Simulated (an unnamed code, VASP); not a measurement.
**Ta2N in VASP and in the unnamed code**

INCAR

```
  PREC = Accurate
  ENCUT = 520
  EDIFF = 1E-6
  ISMEAR = 0
  SIGMA = 0.15
  LREAL = False
  LASPH = True
  NELM = 100
  ALGO = Normal
  ISIF = 2
  LWAVE = False
  LCHARG = False
  NBANDS = 50
```

The input KPOINTS:

```
Automatic mesh
0
Gamma
  9 9 8
```

Contents of POSCAR:

```
Ta2N
1.0
    5.3004953848      0.0000000000      0.0000000000
   -2.6502476924      4.5903636559      0.0000000000
    0.0000000000      0.0000000000      4.7524241620
Ta N
6 3
Direct
    0.7147405334      0.7147405334      0.7526041962
    0.0000000000      0.2852594666      0.7526041962
    0.2852594666      0.0000000000      0.7526041962
    0.2852594666      0.2852594666      0.2473958038
    0.0000000000      0.7147405334      0.2473958038
    0.7147405334      0.0000000000      0.2473958038
    0.6666666667      0.3333333333      0.5000000000
    0.3333333333      0.6666666667      0.5000000000
    0.0000000000      0.0000000000      0.0000000000
```

Input for the unnamed code:

```yaml
crystal:
  lattice:
    - [5.3004953848, 0.0, 0.0]
    - [-2.6502476924, 4.5903636559, 0.0]
    - [0.0, 0.0, 4.752424162]
  atoms:
    - { symbol: Ta, position: [0.7147405334, 0.7147405334, 0.7526041962] }
    - { symbol: Ta, position: [0.0, 0.2852594666, 0.7526041962] }
    - { symbol: Ta, position: [0.2852594666, 0.0, 0.7526041962] }
    - { symbol: Ta, position: [0.2852594666, 0.2852594666, 0.2473958038] }
    - { symbol: Ta, position: [0.0, 0.7147405334, 0.2473958038] }
    - { symbol: Ta, position: [0.7147405334, 0.0, 0.2473958038] }
    - { symbol: "N", position: [0.6666666667, 0.3333333333, 0.5] }
    - { symbol: "N", position: [0.3333333333, 0.6666666667, 0.5] }
    - { symbol: "N", position: [0.0, 0.0, 0.0] }
basis:
  ecutwfc: 520.0
kpoints:
  mp_grid: { grid: [9, 9, 8] }
hamiltonian:
  xc: lda
  pseudopotentials: { kind: paw, paw: { folder: soft_1 } }
scf:
  occupations: { method: gaussian, width: 0.15 }
output:
  forces: true
  stress: true
  eigenvalues: true
```

Alike in both runs: task single point; functional LDA; k mesh 9 × 9 × 8; occupations gaussian, width 0.15 eV; no spin polarisation.

```csv
,VASP,unnamed code
version,VASP 6.6.1,unnamed code
potentials or method,"VASP PAW LDA potentials, release 64 (Ta_pv, N), cutoff 520 eV","scalar-relativistic, plane waves, PAW"
valence electrons in the cell,81,93
```

VASP gave:

| Item | Value |
| --- | --- |
| gap on the k mesh at the Fermi level (eV) | none |
| rms of the force components (eV/Å) | 4.650 |

Problem. Estimate the unnamed code's values.

Solution. gap on the k mesh at the Fermi level (eV): none; rms of the force components (eV/Å): 4.597.

LDA's correlation is that of Perdew and Zunger in VASP and of Perdew and Wang (1992) in the unnamed code. Atom by atom the forces differ by 0.053 eV/Å (rms over components). A gap of «none» marks a metal or a gap that the smearing closes. VASP's potentials hold 81 valence electrons a cell and the unnamed code's 93, so a difference there can come from the potentials and not from the codes.

Spin-orbit coupling is off throughout.

Cost of the runs:

|  | VASP | unnamed code |
| --- | --- | --- |
| wall time | not given | 9.1 s |
| run on | 1 core | 4 threads |
| processor | Intel Xeon 6975P-C (Granite Rapids) | AMD EPYC 7R43 (Zen 3) |
| launch command | `mpirun -np 1 vasp_std > vasp.out` | `dft run input.yaml --threads 4 --pin off --max-ram 8192MiB --backend cpu --events-out ev --progress --plain --runs-dir out` |

Each time is that of a single run on a host shared with other jobs, which can slow it. A run may also have computed things that aren't shown. The unnamed code was a development build. These times show the scale of the cost.
